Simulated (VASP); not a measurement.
# NaB3 (Pm-3m) in VASP: notebook

The runs below take NaB3 through single point, relaxation of cell and atoms, with PBE.

Program: VASP 6.6.1. These are calculated values, not measurements. Logs are shortened: lines on timing, memory, paths and dates and some standing lists are left out, and cuts for length are marked.

## Step 1: The cell of the first run

Symmetry: Pm-3m, No. 221, cubic system. The conventional cell has a = 3.296 Å, b = 3.296 Å, c = 3.296 Å, α = 90.00°, β = 90.00°, γ = 90.00°. Na (site symmetry m-3m) has 12 B at 2.33 Å within 3.1 Å. Within 3.1 Å of B (site symmetry 4/mmm) lie 4 Na at 2.33 Å and 8 B at 2.33 Å.

The cell was built from a structure type or drawn by symmetry, and may not be a known phase.

## Step 2: Single point, PBE

INCAR

```
ALGO = Fast ; EDIFF = 1E-6
ENCUT = 520 ; GGA = PE
ISIF = 2 ; ISMEAR = 0
LASPH = True ; LCHARG = True
LELF = True ; LREAL = False
LVHAR = True ; LWAVE = False
NBANDS = 16 ; NELM = 100
PREC = Accurate ; SIGMA = 0.1
```

KPOINTS

```
k-points
0
Gamma
  14 14 14
```

POSCAR

```
NaB3
1.0
    3.2955027371      0.0000000000      0.0000000000
    0.0000000000      3.2955027371      0.0000000000
    0.0000000000      0.0000000000      3.2955027371
Na B
1 3
Direct
    0.0000000000      0.0000000000      0.0000000000
    0.0000000000      0.5000000000      0.5000000000
    0.5000000000      0.0000000000      0.5000000000
    0.5000000000      0.5000000000      0.0000000000
```

Potentials or basis: VASP PAW PBE potentials, release 64 (Na_pv, B).

Command:

```
$ cat potpaw_PBE.64/Na_pv/POTCAR potpaw_PBE.64/B/POTCAR > POTCAR
$ mpirun -np 1 vasp_std > vasp.out
```

OUTCAR:

```text
EDIFF = 1E-6
   ENCUT = 520
   GGA = PE
   ISIF = 2
   ISMEAR = 0
   LASPH = True
   LREAL = False
   NELM = 100
   PREC = Accurate

 ion  position               nearest neighbor table
   1  0.000  0.000  0.000-   2 2.33   3 2.33   4 2.33   2 2.33   3 2.33   2 2.33   4 2.33   2 2.33
                             3 2.33   4 2.33   3 2.33   4 2.33
   2  0.000  0.500  0.500-   1 2.33   1 2.33   1 2.33   1 2.33
   3  0.500  0.000  0.500-   1 2.33   1 2.33   1 2.33   1 2.33
   4  0.500  0.500  0.000-   1 2.33   1 2.33   1 2.33   1 2.33

  LATTYP: Found a simple cubic cell.
 ALAT       =     3.2955027371

  Lattice vectors:

 A1 = (   3.2955027371,   0.0000000000,   0.0000000000)
 A2 = (   0.0000000000,   3.2955027371,   0.0000000000)
 A3 = (   0.0000000000,   0.0000000000,   3.2955027371)

Analysis of symmetry for initial positions (statically):
=====================================================================
 Subroutine PRICEL returns:
 Original cell was already a primitive cell.

 Routine SETGRP: Setting up the symmetry group for a
 simple cubic supercell.

 Subroutine GETGRP returns: Found 48 space group operations
 (whereof 48 operations were pure point group operations)
 out of a pool of 48 trial point group operations.

The static configuration has the point symmetry O_h .

Analysis of symmetry for dynamics (positions and initial velocities):
=====================================================================
 Subroutine PRICEL returns:
 Original cell was already a primitive cell.

 Routine SETGRP: Setting up the symmetry group for a
 simple cubic supercell.

 Subroutine GETGRP returns: Found 48 space group operations
 (whereof 48 operations were pure point group operations)
 out of a pool of 48 trial point group operations.

The dynamic configuration has the point symmetry O_h .

 Subroutine INISYM returns: Found 48 space group operations
 (whereof 48 operations are pure point group operations),
 and found     1 'primitive' translations

----------------------------------------------------------------------------------------

                                     Primitive cell

  volume of cell :      35.7903

  direct lattice vectors                    reciprocal lattice vectors
     3.295502737  0.000000000  0.000000000     0.303443838  0.000000000  0.000000000
     0.000000000  3.295502737  0.000000000     0.000000000  0.303443838  0.000000000
     0.000000000  0.000000000  3.295502737     0.000000000  0.000000000  0.303443838

  length of vectors
     3.295502737  3.295502737  3.295502737     0.303443838  0.303443838  0.303443838

  position of ions in fractional coordinates (direct lattice)
     0.000000000  0.000000000  0.000000000
     0.000000000  0.500000000  0.500000000
     0.500000000  0.000000000  0.500000000
     0.500000000  0.500000000  0.000000000

  ion indices of the primitive-cell ions
   primitive index   ion index
                 1           1
                 2           2
                 3           3
                 4           4

----------------------------------------------------------------------------------------

 KPOINTS: k-points

Automatic generation of k-mesh.
 Grid dimensions read from file:
 generate k-points for:   14   14   14

 Generating k-lattice:

  Cartesian coordinates                     Fractional coordinates (reciprocal lattice)
     0.021674560  0.000000000  0.000000000     0.071428571  0.000000000  0.000000000
     0.000000000  0.021674560  0.000000000     0.000000000  0.071428571  0.000000000
     0.000000000  0.000000000  0.021674560     0.000000000  0.000000000  0.071428571

  Length of vectors
     0.021674560  0.021674560  0.021674560

  Shift w.r.t. Gamma in fractional coordinates (k-lattice)
     0.000000000  0.000000000  0.000000000

 Subroutine IBZKPT returns following result:
 ===========================================

 Found    120 irreducible k-points:

 Following reciprocal coordinates:
            Coordinates               Weight
  0.000000  0.000000  0.000000      1.000000
  0.071429  0.000000  0.000000      6.000000
  0.142857  0.000000  0.000000      6.000000
  0.214286  0.000000  0.000000      6.000000
  0.285714  0.000000  0.000000      6.000000
  0.357143  0.000000  0.000000      6.000000
[... 16 lines left out ...]
  0.285714  0.214286  0.000000     24.000000
  0.357143  0.214286  0.000000     24.000000
 [... further k-points ...]
   k-points           NKPTS =    120   k-points in BZ     NKDIM =    120   number of bands    NBANDS=     16
   number of dos      NEDOS =    301   number of ions     NIONS =      4
   total plane-waves  NPLWV =  21952
   dimension x,y,z NGX =    28 NGY =   28 NGZ =   28
   dimension x,y,z NGXF=    56 NGYF=   56 NGZF=   56
   ions per type =               1   3
   NGX,Y,Z   is equivalent  to a cutoff of  14.12, 14.12, 14.12 a.u.
   NGXF,Y,Z  is equivalent  to a cutoff of  28.25, 28.25, 28.25 a.u.
 SYSTEM =  unknown system
   PREC   = accura    normal or accurate (medium, high low for compatibility)
   ISTART =      0    job   : 0-new  1-cont  2-samecut
   ICHARG =      2    charge: 1-file 2-atom 10-const
   ISPIN  =      1    spin polarized calculation?
   LNONCOLLINEAR =      F non collinear calculations
   LSORBIT =      F    spin-orbit coupling
   LASPH  =      T    aspherical Exc in radial PAW
   ENCUT  =  520.0 eV  38.22 Ry    6.18 a.u.   6.13  6.13  6.13*2*pi/ulx,y,z
   NELM   =    100;   NELMIN=  2; NELMDL= -5     # of ELM steps
   EDIFF  = 0.1E-05   stopping-criterion for ELM
   LREAL  =      F    real-space projection
   EDIFFG = 0.1E-04   stopping-criterion for IOM
   NSW    =      0    number of steps for IOM
   IBRION =     -1    ionic relax: 0-MD 1-quasi-New 2-CG
   NFREE  =      0    steps in history (QN), initial steepest desc. (CG)
   ISIF   =      2    stress and relaxation
   ISYM   =      2    0-nonsym 1-usesym 2-fastsym
   POTIM  = 0.5000    time-step for ionic-motion
   TEBEG  =    0.0;   TEEND  =   0.0 temperature during run
   PSTRESS=    0.0 pullay stress
   NELECT =      16.0000    total number of electrons
   NUPDOWN=      -1.0000    fix difference up-down
   EMIN   =  10.00;   EMAX   =-10.00  energy-range for DOS
   EFERMI =   0.00;   METHOD = LEGACY
   ISMEAR =     0;   SIGMA  =   0.10  broadening in eV -4-tet -1-fermi 0-gaus
   EFERMI_NEDOS =   21; number of points for ismear=-14 and -15
   IALGO  =     68    algorithm
   IMIX   =      4    mixing-type and parameters
     AMIX     =   0.40;   BMIX     =  1.00
     AMIX_MAG =   1.60;   BMIX_MAG =  1.00
  volume/ion in A,a.u.               =       8.95        60.38
  Fermi-wavevector in a.u.,A,eV,Ry     =   1.251776  2.365513 21.319542  1.566942
  Thomas-Fermi vector in A             =   2.385707
   LORBIT       =      0    0 simple, 1 ext, 2 COOP (PROOUT), +10 PAW based schemes
   GGA     = PE    functional components
   LHFCALC =     F    Hartree Fock is set to
   AEXX    =    0.0000 exact exchange contribution
   IVDW    =     0    specifies the selected vdW correction
   LEPSILON=     F    determine dielectric tensor
   LRPA    =     F    only Hartree local field effects (RPA)
 non-spin polarized calculation
 RMM-DIIS sequential band-by-band and
 Gauss-broadening in eV      SIGMA  =   0.10
  energy-cutoff  :      520.00
  volume of cell :       35.79
 maximum number of plane-waves:       992
 NGX is ok and might be reduce to    28
   NGX = 13   NGY = 13   NGZ = 13

 number of electron      15.9999994 magnetization

 Free energy of the ion-electron system (eV)
  ---------------------------------------------------
  ext. energy  EPLUGINS =         0.00000000
  ---------------------------------------------------
  free energy    TOTEN  =       -14.10813550 eV

  energy without entropy =      -14.10345351  energy(sigma->0) =      -14.10579450

 E-fermi :   5.4190     XC(G=0): -11.4146

 val. band max:        5.4096597811   @ k =   0.3571   0.2857   0.2143
 cond. band min:       5.4192693531   @ k =   0.2857   0.0000   0.0000
 fundamental gap:      0.0096095720
 Fermi energy:         5.4190157645

 k-point     1 :       0.0000    0.0000    0.0000
  band No.  band energies     occupation
      1     -17.2759      2.00000
      2     -17.2759      2.00000
      3     -17.2759      2.00000
      4      -7.0832      2.00000
      5       2.8436      2.00000
      6       2.8436      2.00000
[... 8 lines left out ...]
     15      14.2279      0.00000
     16      14.2279      0.00000

 k-point     2 :       0.0714    0.0000    0.0000
  band No.  band energies     occupation
      1     -17.2840      2.00000
      2     -17.2749      2.00000
      3     -17.2749      2.00000
      4      -7.0191      2.00000
      5       2.2333      2.00000
      6       2.8906      2.00000
[... 8 lines left out ...]
     15      14.0684      0.00000
     16      14.1853      0.00000

 k-point     3 :       0.1429    0.0000    0.0000
  band No.  band energies     occupation
      1     -17.3066      2.00000
      2     -17.2721      2.00000
      3     -17.2721      2.00000
      4      -6.8285      2.00000
      5       1.1541      2.00000
      6       3.0298      2.00000
[... 8 lines left out ...]
     15      13.7380      0.00000
     16      14.2180      0.00000

 k-point     4 :       0.2143    0.0000    0.0000
  band No.  band energies     occupation
      1     -17.3389      2.00000
      2     -17.2680      2.00000
      3     -17.2680      2.00000
      4      -6.5165      2.00000
      5       0.0276      2.00000
      6       3.2547      2.00000
[... 8 lines left out ...]
     15      13.4400      0.00000
     16      14.8589      0.00000
[... 324 lines left out ...]
 k-point    22 :       0.2143    0.2143    0.0000
  band No.  band energies     occupation
      1     -17.3334      2.00000
      2     -17.3240      2.00000
      3     -17.2604      2.00000
      4      -5.9731      2.00000
      5       0.3457      2.00000
      6       0.6401      2.00000
[... 8 lines left out ...]
     15      14.1897      0.00000
     16      15.9744      0.00000

 k-point    23 :       0.2857    0.2143    0.0000
  band No.  band energies     occupation
      1     -17.3635      2.00000
      2     -17.3224      2.00000
      3     -17.2561      2.00000
      4      -5.5658      2.00000
      5      -0.5901      2.00000
      6       0.8397      2.00000
[... 8 lines left out ...]
     15      14.0818      0.00000
     16      17.0432      0.00000

 k-point    24 :       0.3571    0.2143    0.0000
  band No.  band energies     occupation
      1     -17.3936      2.00000
      2     -17.3175      2.00000
      3     -17.2522      2.00000
      4      -5.0680      2.00000
      5      -1.5656      2.00000
      6       1.2301      2.00000
[... 8 lines left out ...]
     15      13.7523      0.00000
     16      18.3800      0.00000

 [... further k-points ...]

------------------------ aborting loop because EDIFF is reached ----------------------------------------

  FORCE on cell =-STRESS in cart. coord.  units (eV):
  Direction    XX          YY          ZZ          XY          YZ          ZX
  --------------------------------------------------------------------------------------
  -------------------------------------------------------------------------------------
  Total        0.0837461      0.0837461      0.0837461      0.0000000      0.0000000     -0.0000000
  in kB        3.7489565      3.7489565      3.7489565      0.0000000      0.0000000     -0.0000000
  external PRESSURE =       3.7489565 kB  Pullay stress =       0.0000000 kB

 VOLUME and BASIS-vectors are now :
 -----------------------------------------------------------------------------
  energy-cutoff  :      520.00
  volume of cell :       35.79
      direct lattice vectors                 reciprocal lattice vectors
     3.295502737  0.000000000  0.000000000     0.303443838  0.000000000  0.000000000
     0.000000000  3.295502737  0.000000000     0.000000000  0.303443838  0.000000000
     0.000000000  0.000000000  3.295502737     0.000000000  0.000000000  0.303443838

 POSITION                                       TOTAL-FORCE (eV/Angst)
 -----------------------------------------------------------------------------------
      0.00000      0.00000      0.00000         0.000000      0.000000      0.000000
      0.00000      1.64775      1.64775         0.000000      0.000000      0.000000
      1.64775      0.00000      1.64775         0.000000      0.000000      0.000000
      1.64775      1.64775      0.00000         0.000000      0.000000      0.000000
 -----------------------------------------------------------------------------------
    total drift:                               -0.000000     -0.000000     -0.000000

  FREE ENERGIE OF THE ION-ELECTRON SYSTEM (eV)
  ---------------------------------------------------
  free  energy   TOTEN  =       -14.1081355029 eV

  energy  without entropy=      -14.1034535064  energy(sigma->0) =      -14.10579450
```

Wall time 33 s (1 thread of AMD EPYC 9R45 (Zen 5), shared host); peak memory 0.16 GiB.

What came out:

```yaml
Free_energy: -14.1081 eV
Pressure: 0.4 GPa
Band_gap_on_the_k_mesh: zero (bands 8 and 9 overlap by 5.44 eV)
```

Levels at points of the mesh, in eV from the Fermi level:
| k point | band 6 | band 7 | band 8 | band 9 | band 10 | band 11 |
| --- | --- | --- | --- | --- | --- | --- |
| (0.00, 0.00, 0.00) | -2.58 | -2.58 | -0.68 | -0.68 | 4.95 | 4.95 |
| (0.50, 0.00, 0.00) | -1.11 | -1.11 | 1.32 | 1.40 | 1.77 | 1.77 |
| (0.50, 0.50, 0.00) | -6.60 | -4.65 | 1.83 | 1.83 | 1.97 | 3.62 |
| (0.50, 0.50, 0.50) | -4.66 | -4.66 | -3.60 | -3.60 | -3.60 | 7.42 |

(Continued in part 2 of 2.)
